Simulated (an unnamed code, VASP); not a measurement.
# One calculation of Ni, two programs

```xyz
1
Lattice="0.0176 1.7707 1.7707 1.7707 0.0176 1.7707 1.7707 1.7707 0.0176" Properties=species:S:1:pos:R:3 pbc="T T T"
Ni    0.0000    0.0000    0.0000
```

Alike in both runs: task single point; functional LDA; k mesh 17 × 17 × 17; collinear spin.

```csv
,VASP,unnamed code
version,VASP 6.6.1,unnamed code
potentials or method,"VASP PAW LDA potentials, release 64 (Ni), cutoff 520 eV","plane waves, PAW"
occupations,"methfessel-paxton of order 1, width 0.1 eV","cold, width 0.1 eV"
valence electrons in the cell,10,18
```

```csv
,VASP,unnamed code,unnamed code less VASP
pressure (GPa),-17.6,-17.6,-0.05
"traceless stress, the component that is largest in VASP (GPa)",-1.13,-1.19,-0.061
net moment per atom (μB),0.64,0.67,+0.026
size of the moment on the site where the two differ most (μB),0.65,0.70,+0.051
```

LDA's correlation is that of Perdew and Zunger in VASP and of Perdew and Wang (1992) in the unnamed code. Site moments also hang on the region over which each program counts them. VASP's potentials hold 10 valence electrons a cell and the unnamed code's 18, so a difference there can come from the potentials and not from the codes. The unnamed code's warnings: stability check not made.
